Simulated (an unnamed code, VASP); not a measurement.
# SnO2: VASP beside the unnamed code

```
Sn O
1.0
     3.32876    1.92186    4.24421
    -3.32876    1.92186    4.24421
     0.00000   -3.84372    4.24421
Sn O
4 8
Direct
  0.86454 0.86454 0.86454
  0.36487 0.36487 0.86488
  0.36487 0.86488 0.36487
  0.86488 0.36487 0.36487
  0.11991 0.61961 0.61961
  0.61961 0.11991 0.61961
  0.61961 0.61961 0.11991
  0.60994 0.60994 0.60994
  0.11985 0.11985 0.11985
  0.10969 0.10969 0.61000
  0.10969 0.61000 0.10969
  0.61000 0.10969 0.10969
```

Alike in both runs: task single point; functional LDA; k mesh 6 × 6 × 6; occupations gaussian, width 0.05 eV; no spin polarisation.

|  | VASP | unnamed code |
| --- | --- | --- |
| version | VASP 6.6.1 | unnamed code |
| potentials or method | VASP PAW LDA potentials, release 64 (Sn_d, O) | scalar-relativistic, plane waves, PAW |
| plane-wave cutoff (eV) | 520 | 520 |
| valence electrons in the cell | 104 | 104 |

```csv
,VASP,unnamed code,unnamed code less VASP
gap on the k mesh at the Fermi level (eV),0.75,0.75,+0.001
least direct gap on the mesh (eV),0.75,0.75,+0.001
pressure (GPa),-15.8,-16.6,-0.81
"traceless stress, the component that is largest in VASP (GPa)",5.47,6.03,+0.551
rms of the force components (eV/Å),0.433,0.462,+0.0289
```

The unnamed code warns that its potentials were made for another functional, while VASP's fit it. LDA's correlation is that of Perdew and Zunger in VASP and of Perdew and Wang (1992) in the unnamed code. Atom by atom the forces differ by 0.029 eV/Å (rms over components).

Time and hardware:

|  | VASP | unnamed code |
| --- | --- | --- |
| wall time | not given | 43 s |
| run on | 1 core | 2 threads |
| processor | AMD EPYC 7R13 | Arm Neoverse N1 |
| launch command | `mpirun -np 1 vasp_std > vasp.out` | `dft run input.yaml --threads 2 --pin off --max-ram 4096MiB --backend cpu --events-out ev --progress --plain --runs-dir out` |

Each time is that of a single run on a host shared with other jobs, which can slow it. A time includes anything else that the run computed. The unnamed code was a development build.
